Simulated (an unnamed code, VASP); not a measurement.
## One calculation of NaH, two programs

Contents of INCAR:

```
SYSTEM = NaH
PREC = Accurate ; ENCUT = 520
EDIFF = 1E-6 ; ISMEAR = 0
SIGMA = 0.01 ; LREAL = .FALSE.
LASPH = .TRUE. ; NELM = 100
ALGO = Normal ; ISIF = 2
LWAVE = .FALSE. ; LCHARG = .TRUE.
GGA = PE ; LELF = .TRUE.
LVHAR = .TRUE. ; NBANDS = 11
```

Contents of KPOINTS:

```
Automatic mesh
0
G
  6 6 6
  0 0 0
```

POSCAR

```
NaH
1.0
    0.0000000000      2.3975116427      2.3975116427
    2.3975116427      0.0000000000      2.3975116427
    2.3975116427      2.3975116427      0.0000000000
Na H
1 1
Direct
    0.0000000000      0.0000000000      0.0000000000
    0.5000000000      0.5000000000      0.5000000000
```

Input for the unnamed code:

```yaml
crystal:
  lattice:
    - [0.0, 2.3975116427, 2.3975116427]
    - [2.3975116427, 0.0, 2.3975116427]
    - [2.3975116427, 2.3975116427, 0.0]
  atoms:
    - { symbol: Na, position: [0.0, 0.0, 0.0] }
    - { symbol: H, position: [0.5, 0.5, 0.5] }
kpoints:
  mp_grid: { grid: [6, 6, 6] }
hamiltonian:
  xc: pbe
scf:
  occupations: { method: fixed }
  n_extra_bands: 4
output:
  forces: true
  stress: true
  eigenvalues: true
```

Alike in both runs: task single point; functional PBE; k mesh 6 × 6 × 6; no spin polarisation.

|  | VASP | unnamed code |
| --- | --- | --- |
| version | VASP 6.6.1 | unnamed code |
| potentials or method | VASP PAW PBE potentials, release 64 (Na_pv, H) | plane waves, PAW |
| plane-wave cutoff (eV) | 520 | 420 |
| occupations | gaussian, width 0.01 eV | fixed |
| valence electrons in the cell | 8 | 10 |

```tsv
	VASP	unnamed code	unnamed code less VASP
gap on the k mesh at the Fermi level (eV)	3.85	3.85	+0.002
pressure (GPa)	0.5	0.6	+0.03
```

VASP's potentials hold 8 valence electrons a cell and the unnamed code's 10, so a difference there can come from the potentials and not from the codes.

Cost of the runs:

|  | unnamed code | VASP |
| --- | --- | --- |
| wall time | 0.3 s | not given |
| run on | 4 threads | 1 core |
| processor | not recorded | Intel Xeon Platinum 8488C (Sapphire Rapids) |
| launch command | `dft run input.yaml --threads 4 --pin off --max-ram 3686MiB --backend cpu --events-out ev --progress --plain --runs-dir out` | `mpirun -np 1 vasp_std > vasp.out` |

Each run was timed once on a shared host, so it is rough. A run may also have computed things that aren't shown. The unnamed code was a development build. These times show the scale of the cost.
